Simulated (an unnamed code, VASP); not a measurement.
**TePt in VASP and in the unnamed code**

```
CELL_PARAMETERS angstrom
4.17586 0.00000 0.00000
-2.08793 3.61640 0.00000
0.00000 0.00000 5.54619
ATOMIC_POSITIONS crystal
Pt 0.00000 0.00000 0.00000
Pt 0.00000 0.00000 0.50000
Te 0.33333 0.66667 0.25000
Te 0.66667 0.33333 0.75000
```

Change from the starting cell: volume scaled by 0.94.

Alike in both runs: task single point; functional PBEsol; k mesh 7 × 7 × 5; occupations fermi-dirac, width 0.05 eV; no spin polarisation.

|  | VASP | unnamed code |
| --- | --- | --- |
| version | VASP 6.6.1 | unnamed code |
| potentials or method | VASP PAW PBE potentials, release 64 (Pt, Te), cutoff 520 eV | all-electron LAPW, scalar-relativistic |

VASP gave:

```
gap on the k mesh at the Fermi level (eV)                     : none
pressure (GPa)                                                : 3.1
traceless stress, the component that is largest in VASP (GPa) : -1.02
```

Question: Which values does the unnamed code return?

Answer: gap on the k mesh at the Fermi level (eV): none; pressure (GPa): 3.2; traceless stress, the component that is largest in VASP (GPa): -1.01.

VASP's potentials were made for PBE, not for PBEsol. A gap of «none» marks a metal or a gap that the smearing closes. The unnamed code ran all-electron here, and VASP with PAW potentials.

Neither program's run includes spin-orbit coupling.

How long it took:

|  | VASP | unnamed code |
| --- | --- | --- |
| wall time | not given | 22 s |
| run on | 1 core | 2 threads |
| processor | AMD EPYC 7R13 | Arm Neoverse V1 |
| launch command | `mpirun -np 1 vasp_std > vasp.out` | `dft run input.yaml --threads 2 --pin off --max-ram 8192MiB --backend cpu --events-out ev --progress --plain --runs-dir out` |

Each run was timed once on a shared host, so it is rough. A time includes anything else that the run computed. The unnamed code was a development build.
